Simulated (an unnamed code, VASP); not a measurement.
## One calculation of Ti5B12, two programs

```xyz
17
Lattice="4.6051 2.6588 0.0000 -4.6051 2.6588 0.0000 0.0000 0.0000 6.7381" Properties=species:S:1:pos:R:3 pbc="T T T"
Ti    0.0052    0.0114   -0.0040
Ti   -1.5299    2.6701   -0.0039
Ti    1.5403    2.6701   -0.0038
Ti    0.0052    0.0115    3.3651
Ti    1.5404    2.6701    3.3653
B    -3.0599    1.7868    1.6823
B     0.0001    1.7868    1.6822
B     3.0753    1.7780    1.6820
B    -1.5298    0.9035    1.6821
B     1.5454    0.8947    1.6820
B     0.0004    3.5535    1.6821
B    -3.0598    1.7867    5.0485
B     0.0002    1.7868    5.0481
B     3.0754    1.7780    5.0483
B    -1.5297    0.9034    5.0481
B     1.5455    0.8947    5.0481
B     0.0004    3.5535    5.0484
```

Alike in both runs: functional PBE; k mesh 4 × 4 × 3; occupations fermi-dirac, width 1 eV; no spin polarisation.

The unnamed code relaxed the structure, and its values are those at the end. VASP's run is a single point on that final structure, the one shown.

|  | VASP | unnamed code |
| --- | --- | --- |
| version | VASP 6.6.1 | unnamed code |
| potentials or method | VASP PAW PBE potentials, release 64 (Ti_sv, B), cutoff 420 eV | plane-wave PAW DFT |
| valence electrons in the cell | 96 | 96 |

```csv
,VASP,unnamed code,unnamed code less VASP
rms of the force components (eV/Å),0.007,0.002,-0.0052
```

Time and hardware:

|  | unnamed code | VASP |
| --- | --- | --- |
| wall time | 18 s | not given |
| run on | 4 threads | 1 core |
| processor | Intel Xeon 6975P-C (Granite Rapids) | Intel Xeon 8259CL |
| launch command | `dft run input.yaml --threads 4 --pin off --max-ram 9420MiB --backend cpu --events-out ev --progress --plain --runs-dir out` | `mpirun -np 1 vasp_std > vasp.out` |

Each time is that of a single run on a shared host, so it is rough. The unnamed code's time covers its whole relaxation, of 4 steps. The unnamed code was a development build.
